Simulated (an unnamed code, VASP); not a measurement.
# One calculation of MgO, two programs

```
CELL_PARAMETERS angstrom
0.00000 2.08032 2.08032
2.08032 0.00000 2.08032
2.08032 2.08032 0.00000
ATOMIC_POSITIONS crystal
Mg 0.00000 0.00000 0.00000
O 0.50000 0.50000 0.50000
```

Alike in both runs: functional LDA; k mesh 10 × 10 × 10; occupations gaussian, width 0.02 eV; no spin polarisation.

The unnamed code relaxed the structure, and its values are those at the end. VASP's run is a single point on that final structure, the one shown.

```csv
,VASP,unnamed code
version,VASP 6.6.1,unnamed code
potentials or method,"VASP PAW LDA potentials, release 64 (Mg_sv, O)","scalar-relativistic, plane waves, PAW"
plane-wave cutoff (eV),840,420
valence electrons in the cell,16,16
```

|  | VASP | unnamed code | unnamed code less VASP |
| --- | --- | --- | --- |
| gap on the k mesh at the Fermi level (eV) | 5.03 | 5.03 | -0.006 |
| least direct gap on the mesh (eV) | 5.03 | 5.03 | -0.006 |
| pressure (GPa) | 0.4 | 0.0 | -0.44 |

The unnamed code warns that its potentials were made for another functional, while VASP's fit it. LDA's correlation is that of Perdew and Zunger in VASP and of Perdew and Wang (1992) in the unnamed code.

Run times:

- unnamed code: 2.6 s of wall time on 4 threads of an Intel Xeon Platinum 8488C (Sapphire Rapids), started by `dft run input.yaml --threads 4 --pin off --max-ram 11264MiB --backend cpu --events-out ev --progress --plain --runs-dir out`.

Each time is that of a single run on a shared host, so it is rough. The unnamed code's time covers its whole relaxation, of 7 steps. The unnamed code was a development build.
